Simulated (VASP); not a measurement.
Input of a VASP 6.6.1 run:

Contents of INCAR:

```
SYSTEM = Si3Ru4
  PREC = Accurate
  ENCUT = 500
  EDIFF = 1E-6
  ISMEAR = 0
  SIGMA = 0.1
  LREAL = .False.
  LASPH = .True.
  NELM = 120
  ALGO = Normal
  ISIF = 2
  LWAVE = .False.
  LCHARG = .False.
  GGA = PE
  NBANDS = 43
  GGA_COMPAT = .False.
```

File KPOINTS:

```
Automatic mesh
0
Gamma
  4 4 4
  0 0 0
```

File POSCAR:

```
Si3Ru4
1.0
   -2.8861257112      2.8861257112      2.8861257112
    2.8861257112     -2.8861257112      2.8861257112
    2.8861257112      2.8861257112     -2.8861257112
Si Ru
3 4
Direct
    0.0000000000      0.5000000000      0.5000000000
    0.5000000000      0.0000000000      0.5000000000
    0.5000000000      0.5000000000      0.0000000000
    0.5000000000      0.5000000000      0.5000000000
    0.0000000000      0.0000000000      0.5000000000
    0.0000000000      0.5000000000      0.0000000000
    0.5000000000      0.0000000000      0.0000000000
```

Potentials or basis: VASP PAW PBE potentials, release 64 (Si, Ru_pv).

The run is started by

```console
$ cat potpaw_PBE.64/Si/POTCAR potpaw_PBE.64/Ru_pv/POTCAR > POTCAR
$ mpirun -np 1 vasp_std > vasp.out
```

(1) What does it give for the pressure?

(2) What does it give for the band gap on the k mesh?

Answers

(1) -0.3 GPa.

(2) zero (band 34 reaches 12.81 eV, above the bottom of band 35 at 10.62 eV).

Caveat: the k points lie up to 0.38 Å⁻¹ apart.

Run time: the PBE single point behind this (7 atoms in its input) needed 25 s of wall time on one MPI rank of Intel Xeon Platinum 8259CL (Skylake/Cascade Lake). The host was shared with other jobs, which can slow a run.
